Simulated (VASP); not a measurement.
# Bi (R-3m) in VASP: further runs, part 2 of 2

VASP 6.6.1.

## 4. Relaxation of cell and atoms, PBE+D3(BJ)

This run uses another cell than the first one, of 34.58 Å³/atom.

Contents of INCAR:

```
SYSTEM = Bi
PREC = Accurate
ENCUT = 600
EDIFF = 1E-6
ISMEAR = -1
SIGMA = 0.15
LREAL = .FALSE.
LASPH = .TRUE.
NELM = 80
ALGO = Fast
ISIF = 3
LWAVE = .FALSE.
LCHARG = .FALSE.
GGA = PE
IVDW = 12
IBRION = 2
NSW = 80
EDIFFG = -0.001
```

Contents of KPOINTS:

```
regular mesh
0
G
  12 12 12
  0 0 0
```

Contents of POSCAR:

```
Bi
1.0
    2.2668040665      1.3087399380      3.8852629479
   -2.2668040665      1.3087399380      3.8852629479
    0.0000000000     -2.6174798760      3.8852629479
Bi
2
Direct
    0.2370949714      0.2370949714      0.2370949714
    0.7629050286      0.7629050286      0.7629050286
```

Potentials or basis: VASP PAW PBE potentials, release 64 (Bi_d).

Launch:

```
cat potpaw_PBE.64/Bi_d/POTCAR > POTCAR
mpirun -np 1 vasp_std > vasp.out
```

OUTCAR:

```text
SYSTEM = Bi
   PREC = Accurate
   ENCUT = 600
   EDIFF = 1E-6
   ISMEAR = -1
   LREAL = .FALSE.
   LASPH = .TRUE.
   NELM = 80
   ISIF = 3
   GGA = PE
   IVDW = 12
   IBRION = 2
   NSW = 80
   EDIFFG = -0.001
 IVDW          = 12

 ion  position               nearest neighbor table
   1  0.237  0.237  0.237-   2 3.09   2 3.09   2 3.09   2 3.45   2 3.45   2 3.45
   2  0.763  0.763  0.763-   1 3.09   1 3.09   1 3.09   1 3.45   1 3.45   1 3.45

  LATTYP: Found a trigonal (rhomboedric) cell.
 ALAT       =     4.6847058686
 COS(alpha) =     0.5317332680

  Lattice vectors:

 A1 = (   2.2668040665,   1.3087399380,   3.8852629479)
 A2 = (  -2.2668040665,   1.3087399380,   3.8852629479)
 A3 = (   0.0000000000,  -2.6174798760,   3.8852629479)

Analysis of symmetry for initial positions (statically):
=====================================================================
 Subroutine PRICEL returns:
[... 373 lines left out ...]
--------------------------------------- Ionic step       11  -------------------------------------------

 number of electron      30.0000003 magnetization

 Free energy of the ion-electron system (eV)
  ---------------------------------------------------
  ext. energy  EPLUGINS =         0.00000000
  ---------------------------------------------------
  free energy    TOTEN  =        -7.75793547 eV

  energy without entropy =       -7.71393541  energy(sigma->0) =       -7.73593544

 E-fermi :   6.6036     XC(G=0):  -9.6409

 val. band max:        6.5380346082   @ k =   0.4167   0.0833   0.0833
 cond. band min:       6.6434643363   @ k =   0.4167   0.0000   0.0000
 fundamental gap:      0.1054297282
 Fermi energy:         6.6036355162

 k-point     1 :       0.0000    0.0000    0.0000
  band No.  band energies     occupation
      1     -16.3911      2.00000
      2     -16.3911      2.00000
      3     -16.2378      2.00000
      4     -16.2378      2.00000
      5     -16.2299      2.00000
      6     -16.0511      2.00000
[... 505 lines left out ...]
      6     -16.1379      2.00000
[... 11 lines left out ...]
     18       9.8274      0.00000
     19      13.4289      0.00000

 [... further k-points ...]

------------------------ aborting loop because EDIFF is reached ----------------------------------------

 Edisp (eV)   -0.92625

 E8    (eV) :    -0.4602
[... 25 lines left out ...]
  FREE ENERGIE OF THE ION-ELECTRON SYSTEM (eV)
  ---------------------------------------------------
  free  energy   TOTEN  =        -8.6841886857 eV

  energy  without entropy=       -8.6401886245  energy(sigma->0) =       -8.66218866

 reached required accuracy - stopping structural energy minimisation
```

OSZICAR:

```text
N       E                     dE             d eps       ncg     rms          rms(c)
DAV:   1     0.305472747280E+03    0.30547E+03   -0.17942E+04  7182   0.209E+03
DAV:   2     0.169997395999E+02   -0.28847E+03   -0.28399E+03  7206   0.481E+02
[... 87 lines left out ...]
RMM:   6    -0.775805078435E+01   -0.29001E-06   -0.16388E-06  4242   0.157E-02
  10 F= -.86841867E+01 E0= -.86621967E+01  d E =-.407659E-04
       N       E                     dE             d eps       ncg     rms          rms(c)
DAV:   1    -0.775796171327E+01    0.88781E-04   -0.14674E-03  8141   0.352E-01    0.278E-02
RMM:   2    -0.775794328261E+01    0.18431E-04   -0.57424E-05  7531   0.104E-01    0.156E-02
RMM:   3    -0.775793477177E+01    0.85108E-05   -0.16547E-05  7368   0.425E-02    0.325E-03
RMM:   4    -0.775793547197E+01   -0.70021E-06   -0.64002E-06  7843   0.258E-02
  11 F= -.86841887E+01 E0= -.86621887E+01  d E =-.427848E-04
```

Wall time 57 min (1 thread of Intel Xeon 8259CL, shared host); peak memory 0.45 GiB.

What came out:

* Free energy: -8.6842 eV
* Relaxed volume: 34.48 Å³/atom
* Relaxed cell: a = 4.676 Å, b = 4.676 Å, c = 4.676 Å, α = 58.00°, β = 58.00°, γ = 58.00°
* Space group after relaxing (to 0.1 Å): R-3m (No. 166)
* Energy gained by relaxing: 0.3 meV/atom
* Ionic steps: 11
* Pressure after relaxing: 0.0 GPa
* Band gap on the k mesh: zero (bands 15 and 16 overlap by 0.21 eV)
* Dispersion energy per atom: -0.463 eV

The path:
| step | energy change (eV) | largest force (eV/Å) | pressure (GPa) | volume (Å³) |
| --- | --- | --- | --- | --- |
| 1 | 0.0000 | 0.0521 | 0.05 | 69.16 |
| 2 | -0.0002 | 0.0243 | -0.02 | 69.27 |
| 3 | -0.0002 | 0.0128 | -0.13 | 69.33 |
| 4 | -0.0004 | 0.0037 | -0.24 | 69.19 |
| 5 | -0.0004 | 0.0082 | 0.01 | 68.76 |
| 6 | -0.0004 | 0.0009 | 0.13 | 68.84 |
| 7 | -0.0005 | 0.0042 | 0.03 | 69.01 |
| 8 | -0.0005 | 0.0043 | -0.01 | 69.02 |
| 9 | -0.0005 | 0.0007 | -0.03 | 69.01 |
| 10 | -0.0005 | 0.0016 | -0.01 | 68.97 |
| 11 | -0.0005 | 0.0001 | 0.00 | 68.96 |

Final structure:
```
Bi
1.0
     2.26679    1.30873    3.87423
    -2.26679    1.30873    3.87423
     0.00000   -2.61746    3.87423
Bi
2
Direct
  0.23792 0.23792 0.23792
  0.76208 0.76208 0.76208
```

Caveat: spin-orbit coupling is left out, which moves the levels of the heavy elements.

## 5. Overview

```csv
task,cell,cutoff (eV),smearing,gap on the mesh (eV),pressure (GPa),largest force (eV/Å)
single point,"a = 4.676 Å, angles 58.0°, 2 atoms, atomic positions A",520,fermi-dirac 0.15 eV,none,-0.1,0.01
single point,"a = 4.685 Å, angles 57.9°, 2 atoms, atomic positions B",520,gaussian 0.1 eV,none,0.0,0.01
relaxation of cell and atoms,"relaxed from a = 4.685 Å, angles 57.9°, 2 atoms, atomic positions B",600,fermi-dirac 0.15 eV,none,0.0,-
```

Alike in all rows: level PBE+D3(BJ); potentials or basis VASP PAW PBE potentials, release 64 (Bi_d); no spin polarisation; k mesh 12 × 12 × 12.

Caveats: spin-orbit coupling is left out, which moves the levels of the heavy elements.

Absolute energies hang on the potentials; compare differences alone.

The gap in the log of VASP goes by the Fermi energy; the results here count the filled bands.